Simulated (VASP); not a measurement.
# ZnSe (F-43m) in VASP: a series of runs, part 2 of 2

VASP 6.6.1. The steps go on from the part before.

**3. Single point, PBE0**

This run uses another cell than the first one, of 24.12 Å³/atom.

Contents of POSCAR:

```
ZnSe
1.0
    0.0000000000      2.8893788162      2.8893788162
    2.8893788162      0.0000000000      2.8893788162
    2.8893788162      2.8893788162      0.0000000000
Se Zn
1 1
Direct
    0.7500000000      0.7500000000      0.7500000000
    0.0000000000      0.0000000000      0.0000000000
```

Contents of INCAR.step1:

```
SYSTEM = ZnSe
PREC = Accurate
ENCUT = 520
EDIFF = 1E-5
ISMEAR = -1
SIGMA = 0.05
LREAL = .False.
LASPH = .True.
NELM = 100
ALGO = Normal
ISIF = 2
LWAVE = .True.
NBANDS = 16
GGA = PE
```

Contents of INCAR.step2:

```
SYSTEM = ZnSe
PREC = Accurate
ENCUT = 520
EDIFF = 1E-6
ISMEAR = -1
SIGMA = 0.05
LREAL = .False.
LASPH = .True.
NELM = 100
ALGO = Normal
ISIF = 2
LWAVE = .False.
LCHARG = .True.
GGA = PE
LHFCALC = .True.
AEXX = 0.25
PRECFOCK = Normal
LELF = .True.
LVHAR = .True.
NBANDS = 16
ISTART = 1
```

Contents of KPOINTS:

```
regular mesh
0
Gamma
  4 4 4
  0 0 0
```

Potentials or basis: VASP PAW PBE potentials, release 64 (Se, Zn).

Run with:

```bash
$ cat potpaw_PBE.64/Se/POTCAR potpaw_PBE.64/Zn/POTCAR > POTCAR
$ cp INCAR.step1 INCAR
$ mpirun -np 1 vasp_std > vasp.out
$ cp INCAR.step2 INCAR
$ mpirun -np 1 vasp_std > vasp.out
```

OUTCAR:

```text
SYSTEM = ZnSe
   PREC = Accurate
   ENCUT = 520
   EDIFF = 1E-6
   ISMEAR = -1
   LREAL = .False.
   LASPH = .True.
   NELM = 100
   ISIF = 2
   GGA = PE
   LHFCALC = .True.
   AEXX = 0.25
   PRECFOCK = Normal
   ISTART = 1

 ion  position               nearest neighbor table
   1  0.750  0.750  0.750-   2 2.50   2 2.50   2 2.50   2 2.50
   2  0.000  0.000  0.000-   1 2.50   1 2.50   1 2.50   1 2.50

  LATTYP: Found a face centered cubic cell.
 ALAT       =     5.7787576324

  Lattice vectors:

 A1 = (   0.0000000000,   2.8893788162,   2.8893788162)
 A2 = (   2.8893788162,   0.0000000000,   2.8893788162)
 A3 = (   2.8893788162,   2.8893788162,   0.0000000000)

Analysis of symmetry for initial positions (statically):
=====================================================================
 Subroutine PRICEL returns:
 Original cell was already a primitive cell.

 Routine SETGRP: Setting up the symmetry group for a
 face centered cubic supercell.

 Subroutine GETGRP returns: Found 24 space group operations
 (whereof 24 operations were pure point group operations)
 out of a pool of 48 trial point group operations.

The static configuration has the point symmetry T_d .

Analysis of symmetry for dynamics (positions and initial velocities):
=====================================================================
 Subroutine PRICEL returns:
 Original cell was already a primitive cell.

 Routine SETGRP: Setting up the symmetry group for a
 face centered cubic supercell.

 Subroutine GETGRP returns: Found 24 space group operations
 (whereof 24 operations were pure point group operations)
 out of a pool of 48 trial point group operations.

[... 103 lines left out ...]
     AMIX_MAG =   1.60;   BMIX_MAG =  1.00
  volume/ion in A,a.u.               =      24.12       162.78
  Fermi-wavevector in a.u.,A,eV,Ry     =   1.178559  2.227153 18.898498  1.389000
  Thomas-Fermi vector in A             =   2.314885
   LORBIT       =      0    0 simple, 1 ext, 2 COOP (PROOUT), +10 PAW based schemes
   GGA     = PE    functional components
   LHFCALC =     T    Hartree Fock is set to
   PRECFOCK=normal    Normal, Fast or Accurate (Low or Medium for compatibility)
   ENCUT4O =  -1.0   cutoff for four orbital integrals eV
   NKREDX  =     1    reduce k-point grid by
   NKREDY  =     1    reduce k-point grid by
   NKREDZ  =     1    reduce k-point grid by
   AEXX    =    0.2500 exact exchange contribution
   HFSCREEN=    0.0000 screening length (either q_TF or 0.3 A-1)
   HFSCREENC=   0.0000 screening length for correlation (either q_TF or 0.3 A-1)
   ENCUTFOCK=  -1.0 apply spherical cutoff to Coloumb kernel
   IVDW    =     0    specifies the selected vdW correction
   LEPSILON=     F    determine dielectric tensor
   LRPA    =     F    only Hartree local field effects (RPA)
 non-spin polarized calculation
  energy-cutoff  :      520.00
  volume of cell :       48.24
 maximum number of plane-waves:      1316
  NGX = 24; NGY = 24; NGZ = 24

 number of electron      18.0000005 magnetization

 Free energy of the ion-electron system (eV)
  ---------------------------------------------------
  ext. energy  EPLUGINS =         0.00000000
  ---------------------------------------------------
  free energy    TOTEN  =        -7.94206504 eV

  energy without entropy =       -7.94206504  energy(sigma->0) =       -7.94206504

 E-fermi :   1.2405     XC(G=0):  -7.1467

 val. band max:        0.1202064623   @ k =   0.0000   0.0000   0.0000
 cond. band min:       2.9866860631   @ k =   0.0000   0.0000   0.0000
 fundamental gap:      2.8664796008
 Fermi energy:         1.2404886884

 k-point     1 :       0.0000    0.0000    0.0000
  band No.  band energies     occupation
      1     -13.9201      2.00000
      2      -7.9546      2.00000
      3      -7.9546      2.00000
      4      -7.9546      2.00000
      5      -7.6718      2.00000
      6      -7.6718      2.00000
[... 129 lines left out ...]
      3      -7.8094      2.00000
      4      -7.7029      2.00000
      5      -7.6779      2.00000
      6      -7.3799      2.00000
[... 8 lines left out ...]
     15      15.8125      0.00000
     16      15.9690      0.00000

------------------------ aborting loop because EDIFF is reached ----------------------------------------

  FORCE on cell =-STRESS in cart. coord.  units (eV):
  Direction    XX          YY          ZZ          XY          YZ          ZX
  --------------------------------------------------------------------------------------
  -------------------------------------------------------------------------------------
  Total       -0.7125462     -0.7125462     -0.7125462     -0.0000000      0.0000000     -0.0000000
  in kB      -23.6635645    -23.6635645    -23.6635645     -0.0000000      0.0000000     -0.0000000
  external PRESSURE =     -23.6635645 kB  Pullay stress =       0.0000000 kB

 VOLUME and BASIS-vectors are now :
 -----------------------------------------------------------------------------
  energy-cutoff  :      520.00
  volume of cell :       48.24
      direct lattice vectors                 reciprocal lattice vectors
     0.000000000  2.889378816  2.889378816    -0.173047576  0.173047576  0.173047576
     2.889378816  0.000000000  2.889378816     0.173047576 -0.173047576  0.173047576
     2.889378816  2.889378816  0.000000000     0.173047576  0.173047576 -0.173047576

 POSITION                                       TOTAL-FORCE (eV/Angst)
 -----------------------------------------------------------------------------------
      4.33407      4.33407      4.33407         0.000000      0.000000      0.000000
      0.00000      0.00000      0.00000        -0.000000     -0.000000     -0.000000
 -----------------------------------------------------------------------------------
    total drift:                               -0.000210     -0.000188     -0.000131

  FREE ENERGIE OF THE ION-ELECTRON SYSTEM (eV)
  ---------------------------------------------------
  free  energy   TOTEN  =        -7.9420650401 eV

  energy  without entropy=       -7.9420650401  energy(sigma->0) =       -7.94206504
```

OSZICAR.step1:

```text
N       E                     dE             d eps       ncg     rms          rms(c)
DAV:   1     0.890311536944E+02    0.89031E+02   -0.86299E+03   256   0.124E+03
DAV:   2    -0.784635157709E+00   -0.89816E+02   -0.83180E+02   288   0.242E+02
DAV:   3    -0.622909933286E+01   -0.54445E+01   -0.54236E+01   320   0.573E+01
DAV:   4    -0.627558541108E+01   -0.46486E-01   -0.46477E-01   312   0.648E+00
DAV:   5    -0.627581437276E+01   -0.22896E-03   -0.22896E-03   312   0.375E-01    0.430E+00
DAV:   6    -0.598677062640E+01    0.28904E+00   -0.54487E-01   384   0.224E+01    0.332E+00
DAV:   7    -0.596676722060E+01    0.20003E-01   -0.15314E-01   288   0.337E+00    0.142E+00
DAV:   8    -0.596691119031E+01   -0.14397E-03   -0.45282E-03   320   0.602E-01    0.436E-01
DAV:   9    -0.596728983368E+01   -0.37864E-03   -0.11490E-03   288   0.250E-01    0.717E-02
DAV:  10    -0.596740154342E+01   -0.11171E-03   -0.14639E-04   320   0.894E-02    0.176E-02
DAV:  11    -0.596741060821E+01   -0.90648E-05   -0.29219E-05   312   0.373E-02
   1 F= -.59674106E+01 E0= -.59674097E+01  d E =-.178009E-05
```

Wall time 4 min (1 thread of Intel Xeon Platinum 8488C (Sapphire Rapids), shared host); peak memory 0.18 GiB.

What came out:

```
Free energy            : -7.9421 eV
Pressure               : -2.4 GPa
Band gap on the k mesh : 2.87 eV
```

Caveat: the k points lie up to 0.47 Å⁻¹ apart; the PAW data sets were made with another functional, which shifts forces and pressure a little.

**4. Single point, PBE**

This run uses another cell than the first one, of 22.76 Å³/atom.

Contents of INCAR:

```
SYSTEM = ZnSe
PREC = Accurate
ENCUT = 500
EDIFF = 1E-6
ISMEAR = -1
SIGMA = 0.02
LREAL = .False.
LASPH = .True.
NELM = 120
ALGO = Normal
ISIF = 2
LWAVE = .False.
LCHARG = .True.
GGA = PE
LELF = .True.
LVHAR = .True.
NBANDS = 16
GGA_COMPAT = .False.
```

Contents of KPOINTS:

```
regular mesh
0
Gamma
  8 8 8
  0 0 0
```

Contents of POSCAR:

```
ZnSe
1.0
    0.0000000000      2.8338000000      2.8338000000
    2.8338000000      0.0000000000      2.8338000000
    2.8338000000      2.8338000000      0.0000000000
Se Zn
1 1
Direct
    0.7500000000      0.7500000000      0.7500000000
    0.0000000000      0.0000000000      0.0000000000
```

Run with:

```bash
$ cat potpaw_PBE.64/Se/POTCAR potpaw_PBE.64/Zn/POTCAR > POTCAR
$ mpirun -np 1 vasp_std > vasp.out
```

Run time: 28 s. Hardware: 1 thread of Intel Xeon 8481C, shared host; peak memory 0.17 GiB.

It converged, with:

* Free energy: -6.0200 eV
* Pressure: 2.3 GPa
* Band gap on the k mesh: 1.29 eV

Levels at points of the mesh, in eV from the valence-band top:
```tsv
k point	band 7	band 8	band 9	band 10	band 11	band 12
(0.00, 0.00, 0.00)	0.00	0.00	0.00	1.29	5.80	5.80
(0.50, 0.00, 0.00)	-5.23	-0.87	-0.87	2.54	6.38	6.38
(0.50, 0.50, 0.00)	-4.75	-2.19	-2.19	2.98	3.46	10.74
```

**5. The runs side by side**

| level | cell | k mesh | cutoff (eV) | smearing | grid for exact exchange (PRECFOCK) | share of exact exchange | gap on the mesh (eV) | pressure (GPa) |
| --- | --- | --- | --- | --- | --- | --- | --- | --- |
| PBE0 | a = 4.060 Å, angles 60.0°, 2 atoms | 4 × 4 × 4 | 520 | fermi-dirac 0.05 eV | Normal | 0.25 | 2.95 | -1.3 |
| PBE0 | a = 4.086 Å, angles 60.0°, 2 atoms | 4 × 4 × 4 | 520 | fermi-dirac 0.05 eV | Normal | 0.25 | 2.87 | -2.4 |
| PBE | a = 4.008 Å, angles 60.0°, 2 atoms | 8 × 8 × 8 | 500 | fermi-dirac 0.02 eV | - | - | 1.29 | 2.3 |

Alike in all rows: task single point; potentials or basis VASP PAW PBE potentials, release 64 (Se, Zn); no spin polarisation.

Caveats: some runs use coarse meshes; the PAW data sets were made with another functional, which shifts forces and pressure a little (at least some runs).

Total energies depend on the potentials used, so only differences within one code and one set of settings carry meaning.
